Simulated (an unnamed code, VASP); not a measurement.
**Li2O: VASP beside the unnamed code**

```xyz
3
Lattice="0.0000 2.3095 2.3095 2.3095 0.0000 2.3095 2.3095 2.3095 0.0000" Properties=species:S:1:pos:R:3 pbc="T T T"
Li    1.1547    1.1547    1.1547
Li    3.4642    3.4642    3.4642
O     0.0000    0.0000   -0.1500
```

Change from the starting cell: all O atoms moved -0.150 Å, as atom 3 along Cartesian [0 0 1].

Alike in both runs: task single point; functional PBEsol; k mesh 8 × 8 × 8; occupations gaussian, width 0.05 eV; no spin polarisation.

|  | VASP | unnamed code |
| --- | --- | --- |
| version | VASP 6.6.1 | unnamed code |
| potentials or method | VASP PAW PBE potentials, release 64 (Li_sv, O) | scalar-relativistic, plane waves, PAW |
| plane-wave cutoff (eV) | 750 | 420 |
| valence electrons in the cell | 12 | 12 |

```csv
,VASP,unnamed code,unnamed code less VASP
gap on the k mesh at the Fermi level (eV),4.76,4.77,+0.010
least direct gap on the mesh (eV),5.10,5.10,0.000
pressure (GPa),-0.8,-0.9,-0.06
"traceless stress, the component that is largest in VASP (GPa)",-0.64,-0.59,+0.050
rms of the force components (eV/Å),0.308,0.296,-0.0118
```

VASP's potentials were made for PBE, not for PBEsol. Atom by atom the forces differ by 0.012 eV/Å (rms over components).
